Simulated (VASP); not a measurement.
# W2SeS3 (an interface model) in VASP: single point with PBEsol+D4

Aim: the single point of W2SeS3 (an interface model) with PBEsol+D4.

Program: VASP 6.6.1. These are calculated values, not measurements. Logs are shortened: lines on timing, memory, paths and dates and some standing lists are left out, and cuts for length are marked.

### Step 1. The cell of the first run

The cell holds layers of an interface, 6 atoms: a = 3.160 Å, b = 3.160 Å, c = 24.540 Å, α = 90.00°, β = 90.00°, γ = 120.00°.

### Step 2. Single point, PBEsol+D4

Input file INCAR:

```
SYSTEM = W2SeS3
PREC = Accurate ; ENCUT = 400
EDIFF = 1E-6 ; ISMEAR = 0
SIGMA = 0.04 ; LREAL = .FALSE.
LASPH = .TRUE. ; NELM = 120
ALGO = Normal ; ISIF = 2
LWAVE = .FALSE. ; LCHARG = .FALSE.
LDIPOL = .TRUE. ; IDIPOL = 3
DIPOL = 0.5 0.5 0.499 ; GGA = PS
IVDW = 13 ; NBANDS = 35
GGA_COMPAT = .FALSE. ; NELMDL = -8
```

Input file KPOINTS:

```
regular mesh
0
G
  12 12 1
  0 0 0
```

Input file POSCAR:

```
W2SeS3
1.0
    3.1601062658      0.0000000000      0.0000000000
   -1.5800531329      2.7367323049      0.0000000000
    0.0000000000      0.0000000000     24.5400000000
S W Se
3 2 1
Direct
    0.6666666667      0.3333333333      0.3135942791
    0.6666666667      0.3333333333      0.4406468148
    0.3333333333      0.6666666667      0.5553037253
    0.3333333333      0.6666666667      0.3771241701
    0.0000000000      0.0000000000      0.6183170016
    0.3333333333      0.6666666667      0.6884940417
```

Potentials or basis: VASP PAW PBE potentials, release 64 (S, W_sv, Se).

Started as:

```
cat potpaw_PBE.64/S/POTCAR potpaw_PBE.64/W_sv/POTCAR potpaw_PBE.64/Se/POTCAR > POTCAR
mpirun -np 1 vasp_std > vasp.out
```

OUTCAR:

```text
SYSTEM = W2SeS3
   PREC = Accurate
   ENCUT = 400
   EDIFF = 1E-6
   ISMEAR = 0
   LREAL = .FALSE.
   LASPH = .TRUE.
   NELM = 120
   ISIF = 2
   GGA = PS
   IVDW = 13
   NELMDL = -8

 ion  position               nearest neighbor table
   1  0.667  0.333  0.314-   4 2.40   4 2.40   4 2.40
   2  0.667  0.333  0.441-   4 2.40   4 2.40   4 2.40
   3  0.333  0.667  0.555-   5 2.39   5 2.39   5 2.39
   4  0.333  0.667  0.377-   2 2.40   2 2.40   2 2.40   1 2.40   1 2.40   1 2.40
   5  0.000  0.000  0.618-   3 2.39   3 2.39   3 2.39   6 2.51   6 2.51   6 2.51
   6  0.333  0.667  0.688-   5 2.51   5 2.51   5 2.51

  LATTYP: Found a hexagonal cell.
 ALAT       =     3.1601062658
 C/A-ratio  =     7.7655616413

  Lattice vectors:

 A1 = (   3.1601062658,   0.0000000000,   0.0000000000)
 A2 = (  -1.5800531329,   2.7367323049,   0.0000000000)
 A3 = (   0.0000000000,   0.0000000000,  24.5400000000)

Analysis of symmetry for initial positions (statically):
=====================================================================
 Subroutine PRICEL returns:
 Original cell was already a primitive cell.

 Routine SETGRP: Setting up the symmetry group for a
 hexagonal supercell.

 Subroutine GETGRP returns: Found  6 space group operations
 (whereof  6 operations were pure point group operations)
 out of a pool of 24 trial point group operations.

The static configuration has the point symmetry C_3v.

Analysis of symmetry for dynamics (positions and initial velocities):
=====================================================================
 Subroutine PRICEL returns:
 Original cell was already a primitive cell.

 Routine SETGRP: Setting up the symmetry group for a
 hexagonal supercell.

 Subroutine GETGRP returns: Found  6 space group operations
 (whereof  6 operations were pure point group operations)
 out of a pool of 24 trial point group operations.

The dynamic configuration has the point symmetry C_3v.

 Subroutine INISYM returns: Found  6 space group operations
 (whereof  6 operations are pure point group operations),
 and found     1 'primitive' translations

----------------------------------------------------------------------------------------

                                     Primitive cell

  volume of cell :     212.2309

  direct lattice vectors                    reciprocal lattice vectors
     3.160106266  0.000000000  0.000000000     0.316445055  0.182699637  0.000000000
    -1.580053133  2.736732305  0.000000000     0.000000000  0.365399275  0.000000000
     0.000000000  0.000000000 24.540000000     0.000000000  0.000000000  0.040749796

  length of vectors
     3.160106266  3.160106266 24.540000000     0.365399275  0.365399275  0.040749796

  position of ions in fractional coordinates (direct lattice)
     0.666666667  0.333333333  0.313594279
     0.666666667  0.333333333  0.440646815
     0.333333333  0.666666667  0.555303725
     0.333333333  0.666666667  0.377124170
     0.000000000  0.000000000  0.618317002
     0.333333333  0.666666667  0.688494042

  ion indices of the primitive-cell ions
   primitive index   ion index
                 1           1
                 2           2
                 3           3
                 4           4
                 5           5
                 6           6

----------------------------------------------------------------------------------------

 KPOINTS: regular mesh

Automatic generation of k-mesh.
 Grid dimensions read from file:
 generate k-points for:   12   12    1

 Generating k-lattice:

  Cartesian coordinates                     Fractional coordinates (reciprocal lattice)
     0.026370421  0.015224970  0.000000000     0.083333333 -0.000000000  0.000000000
     0.000000000  0.030449940  0.000000000     0.000000000  0.083333333  0.000000000
     0.000000000  0.000000000  0.040749796     0.000000000  0.000000000  1.000000000

  Length of vectors
     0.030449940  0.030449940  0.040749796

  Shift w.r.t. Gamma in fractional coordinates (k-lattice)
     0.000000000  0.000000000  0.000000000

 Subroutine IBZKPT returns following result:
 ===========================================

 Found     19 irreducible k-points:

 Following reciprocal coordinates:
            Coordinates               Weight
  0.000000  0.000000  0.000000      1.000000
  0.083333  0.000000  0.000000      6.000000
  0.166667  0.000000  0.000000      6.000000
  0.250000  0.000000  0.000000      6.000000
  0.333333  0.000000  0.000000      6.000000
  0.416667  0.000000  0.000000      6.000000
[... 11 lines left out ...]
  0.333333  0.250000  0.000000     12.000000
  0.333333  0.333333  0.000000      2.000000
   k-points           NKPTS =     19   k-points in BZ     NKDIM =     19   number of bands    NBANDS=     35
   number of dos      NEDOS =    301   number of ions     NIONS =      6
   total plane-waves  NPLWV =  92160
   dimension x,y,z NGX =    24 NGY =   24 NGZ =  160
   dimension x,y,z NGXF=    48 NGYF=   48 NGZF=  320
   ions per type =               3   2   1
   NGX,Y,Z   is equivalent  to a cutoff of  12.63, 12.63, 10.84 a.u.
   NGXF,Y,Z  is equivalent  to a cutoff of  25.25, 25.25, 21.68 a.u.
 SYSTEM =  W2SeS3
   PREC   = accura    normal or accurate (medium, high low for compatibility)
   ISTART =      0    job   : 0-new  1-cont  2-samecut
   ICHARG =      2    charge: 1-file 2-atom 10-const
   ISPIN  =      1    spin polarized calculation?
   LNONCOLLINEAR =      F non collinear calculations
   LSORBIT =      F    spin-orbit coupling
   LASPH  =      T    aspherical Exc in radial PAW
   ENCUT  =  400.0 eV  29.40 Ry    5.42 a.u.   5.15  5.15 40.02*2*pi/ulx,y,z
   NELM   =    120;   NELMIN=  2; NELMDL= -8     # of ELM steps
   EDIFF  = 0.1E-05   stopping-criterion for ELM
   LREAL  =      F    real-space projection
   EDIFFG = 0.1E-04   stopping-criterion for IOM
   NSW    =      0    number of steps for IOM
   IBRION =     -1    ionic relax: 0-MD 1-quasi-New 2-CG
   NFREE  =      0    steps in history (QN), initial steepest desc. (CG)
   ISIF   =      2    stress and relaxation
   ISYM   =      2    0-nonsym 1-usesym 2-fastsym
   POTIM  = 0.5000    time-step for ionic-motion
   TEBEG  =    0.0;   TEEND  =   0.0 temperature during run
   PSTRESS=    0.0 pullay stress
   NELECT =      52.0000    total number of electrons
   NUPDOWN=      -1.0000    fix difference up-down
   EMIN   =  10.00;   EMAX   =-10.00  energy-range for DOS
   EFERMI =   0.00;   METHOD = LEGACY
   ISMEAR =     0;   SIGMA  =   0.04  broadening in eV -4-tet -1-fermi 0-gaus
   EFERMI_NEDOS =   21; number of points for ismear=-14 and -15
   IALGO  =     38    algorithm
   IMIX   =      4    mixing-type and parameters
     AMIX     =   0.40;   BMIX     =  1.00
     AMIX_MAG =   1.60;   BMIX_MAG =  1.00
  volume/ion in A,a.u.               =      35.37       238.70
  Fermi-wavevector in a.u.,A,eV,Ry     =   1.024408  1.935851 14.278122  1.049412
  Thomas-Fermi vector in A             =   2.158194
   LORBIT       =      0    0 simple, 1 ext, 2 COOP (PROOUT), +10 PAW based schemes
   GGA     = PS    functional components
   LHFCALC =     F    Hartree Fock is set to
   AEXX    =    0.0000 exact exchange contribution
   IVDW    =    13    specifies the selected vdW correction
   LEPSILON=     F    determine dielectric tensor
   LRPA    =     F    only Hartree local field effects (RPA)
 non-spin polarized calculation
 Gauss-broadening in eV      SIGMA  =   0.04
  energy-cutoff  :      400.00
  volume of cell :      212.23
 maximum number of plane-waves:      3877
 NGX is ok and might be reduce to    24
   NGX = 11   NGY = 11   NGZ = 81

 dipolmoment           0.000000      0.000000      0.000031 electrons x Angstroem

 number of electron      51.9999995 magnetization

 dipolmoment           0.000000      0.000000     -0.028056 electrons x Angstroem

 Free energy of the ion-electron system (eV)
  ---------------------------------------------------
  ext. energy  EPLUGINS =         0.00000000
  ---------------------------------------------------
  free energy    TOTEN  =       -49.43760785 eV

  energy without entropy =      -49.43760785  energy(sigma->0) =      -49.43760785

 E-fermi :   1.7547     XC(G=0):  -6.0366

 val. band max:        1.3620162202   @ k =   0.0000   0.0000   0.0000
 cond. band min:       2.4793030235   @ k =   0.1667   0.1667   0.0000
 fundamental gap:      1.1172868033
 Fermi energy:         1.7546985215

 k-point     1 :       0.0000    0.0000    0.0000
  band No.  band energies     occupation
      1     -73.1915      2.00000
      2     -73.0179      2.00000
      3     -37.4606      2.00000
      4     -37.3325      2.00000
      5     -37.2826      2.00000
      6     -37.2826      2.00000
[... 27 lines left out ...]
     34       4.2510      0.00000
     35       5.3875      0.00000

 k-point     2 :       0.0833    0.0000    0.0000
  band No.  band energies     occupation
      1     -73.1903      2.00000
      2     -73.0166      2.00000
      3     -37.4561      2.00000
      4     -37.3278      2.00000
      5     -37.3076      2.00000
      6     -37.2883      2.00000
[... 27 lines left out ...]
     34       4.2779      0.00000
     35       5.6033      0.00000

 k-point     3 :       0.1667    0.0000    0.0000
  band No.  band energies     occupation
      1     -73.1868      2.00000
      2     -73.0132      2.00000
      3     -37.4437      2.00000
      4     -37.3754      2.00000
      5     -37.3152      2.00000
      6     -37.3041      2.00000
[... 27 lines left out ...]
     34       4.6968      0.00000
     35       6.0463      0.00000
[... 533 lines left out ...]
 k-point    18 :       0.3333    0.2500    0.0000
  band No.  band energies     occupation
      1     -73.1710      2.00000
      2     -72.9974      2.00000
      3     -37.5831      2.00000
      4     -37.4738      2.00000
      5     -37.3995      2.00000
      6     -37.3865      2.00000
[... 27 lines left out ...]
     34       6.2515      0.00000
     35       6.8036      0.00000

 k-point    19 :       0.3333    0.3333    0.0000
  band No.  band energies     occupation
      1     -73.1704      2.00000
      2     -72.9968      2.00000
      3     -37.5545      2.00000
      4     -37.5176      2.00000
      5     -37.3842      2.00000
      6     -37.3704      2.00000
[... 27 lines left out ...]
     34       6.4154      0.00000
     35       6.7897      0.00000

------------------------ aborting loop because EDIFF is reached ----------------------------------------

 vacuum level on the upper side and lower side of the slab       (xc-potential included)        -0.301         0.209

  DFT-D4 for vdW energy calculation

  Edisp (eV):   -1.36183

  FORCE on cell =-STRESS in cart. coord.  units (eV):
  Direction    XX          YY          ZZ          XY          YZ          ZX
  --------------------------------------------------------------------------------------
  -------------------------------------------------------------------------------------
  Total       0.10331     0.10331     0.17536    -0.00000     0.00000     0.00000
  in kB       0.77992     0.77992     1.32380    -0.00000     0.00000     0.00000
  external pressure =        0.96 kB  Pullay stress =        0.00 kB

 VOLUME and BASIS-vectors are now :
 -----------------------------------------------------------------------------
  energy-cutoff  :      400.00
  volume of cell :      212.23
      direct lattice vectors                 reciprocal lattice vectors
     3.160106266  0.000000000  0.000000000     0.316445055  0.182699637  0.000000000
    -1.580053133  2.736732305  0.000000000     0.000000000  0.365399275  0.000000000
     0.000000000  0.000000000 24.540000000     0.000000000  0.000000000  0.040749796

 POSITION                                       TOTAL-FORCE (eV/Angst)
 -----------------------------------------------------------------------------------
      1.58005      0.91224      7.69560         0.000000      0.000000     -0.019413
      1.58005      0.91224     10.81347         0.000000     -0.000000      0.013123
     -0.00000      1.82449     13.62715        -0.000000      0.000000     -0.017206
     -0.00000      1.82449      9.25463         0.000000     -0.000000     -0.002247
      0.00000      0.00000     15.17350        -0.000000     -0.000000     -0.039140
     -0.00000      1.82449     16.89564         0.000000      0.000000      0.064882
 -----------------------------------------------------------------------------------
    total drift:                                0.000000     -0.000000      0.000183

  FREE ENERGIE OF THE ION-ELECTRON SYSTEM (eV)
  ---------------------------------------------------
  free  energy   TOTEN  =       -50.7994414404 eV

  energy  without entropy=      -50.7994414404  energy(sigma->0) =      -50.79944144

 vacuum level on the upper side and lower side of the slab         5.852         6.404
```

Run time: 4.7 min. Hardware: 1 thread of Intel Xeon 8259CL, shared host; peak memory 0.34 GiB.

What came out:

```
Free energy                : -50.7994 eV
Largest force              : 0.065 eV/Å
Band gap on the k mesh     : 1.12 eV (least direct gap 1.77 eV)
Dispersion energy per atom : -0.227 eV
```

Forces in eV/Å, atoms in the order of the input:
```
S    0.000  0.000 -0.019
S    0.000  0.000  0.013
S    0.000  0.000 -0.017
W    0.000  0.000 -0.002
W    0.000  0.000 -0.039
Se   0.000  0.000  0.065
```

Caveat: the PAW data sets were made with another functional, which shifts forces and pressure a little; spin-orbit coupling is left out, which moves the levels of the heavy elements.
